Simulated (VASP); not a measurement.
TiSi18N24 (a cell with a defect), 43 atoms in the cell. The cell holds a defect, 43 atoms: a = 7.663 Å, b = 7.663 Å, c = 8.778 Å, α = 90.00°, β = 90.00°, γ = 120.00°. 

```yaml
Program: VASP 6.6.1
Task: single point
Functional: PBE
Potentials_or_basis: VASP PAW PBE potentials, release 64 (Si, N, Ti_sv)
Cutoff: 520 eV
k_mesh: 1 × 1 × 1, shifted
Occupations: fermi-dirac, width 0.01 eV
Spin: no spin polarisation
Dipole_correction: no
Further_INCAR_settings: LREAL = Auto; ALGO = Normal; EDIFF = 1e-06; NBANDS = 129
```

Potentials or basis: VASP PAW PBE potentials, release 64 (Si, N, Ti_sv).

Launch:

```console
$ cat potpaw_PBE.64/Si/POTCAR potpaw_PBE.64/N/POTCAR potpaw_PBE.64/Ti_sv/POTCAR > POTCAR
$ mpirun -np 1 vasp_std > vasp.out
```

Hardware: 1 thread of Intel(R) Xeon(R) Platinum 8488C (Sapphire Rapids), on a shared host.

**Question.** How long does it take, and how much memory?

**Answer.** It took 15 min on 1 thread of Intel(R) Xeon(R) Platinum 8488C (Sapphire Rapids), with other jobs on the host, peak memory 0.65 GiB. Counts: scf iterations 18, k points 6.
